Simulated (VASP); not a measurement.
Here is a VASP 6.6.1 calculation.

File INCAR:

```
SYSTEM = MgB2
ALGO     = Normal         ! electronic algorithm
EDIFF    = 1E-6           ! SCF threshold, eV
ENCUT    = 520            ! plane-wave cutoff, eV
ISIF     = 2              ! what is computed and relaxed
ISMEAR   = -1             ! smearing method
LASPH    = .TRUE.         ! aspherical terms in the spheres
LCHARG   = .TRUE.         ! write CHGCAR
LELF     = .TRUE.         ! ELF
LREAL    = .FALSE.        ! projectors in reciprocal space
LVHAR    = .TRUE.       
LWAVE    = .FALSE.        ! write WAVECAR
NBANDS   = 11             ! bands
NELM     = 100            ! most SCF steps
PREC     = Accurate       ! precision mode
SIGMA    = 0.05           ! smearing width, eV
```

File KPOINTS:

```
k-points
0
G
  15 15 12
  0 0 0
```

The input POSCAR:

```
MgB2
1.0
    3.0850007055     -0.0308500071     -0.0308500071
   -1.5692172426      2.6871139852     -0.0112918863
   -0.0352300000     -0.0352300000      3.5230000000
Mg B
1 2
Direct
    0.0000000000      0.0000000000      0.0000000000
    0.3333333333      0.6666666667      0.5000000000
    0.6666666667      0.3333333333      0.5000000000
```

Potentials or basis: VASP PAW LDA potentials, release 64 (Mg, B).

Launch:

```console
$ cat potpaw_LDA.64/Mg/POTCAR potpaw_LDA.64/B/POTCAR > POTCAR
$ mpirun -np 1 vasp_std > vasp.out
```

What does it give for the largest force?

0.047 eV/Å.

What does it give for the pressure?

-8.0 GPa.

What does it give for the band gap on the k mesh?

Zero (bands 4 and 5 overlap by 3.67 eV).

Stress tensor (GPa, compression positive):
```
-8.83  3.68  1.28
 3.68 -8.93  1.29
 1.28  1.29 -6.37
```

Caveat: the cell differs from its parent crystal (equal xy, yz and zx shear strains of -2 %); the cell stands under tension.

Time and hardware: the LDA single point behind this (3 atoms in its input) took 3.1 min on one MPI rank of AMD EPYC 9R45 (Zen 5). The host was shared with other jobs, which can slow a run.
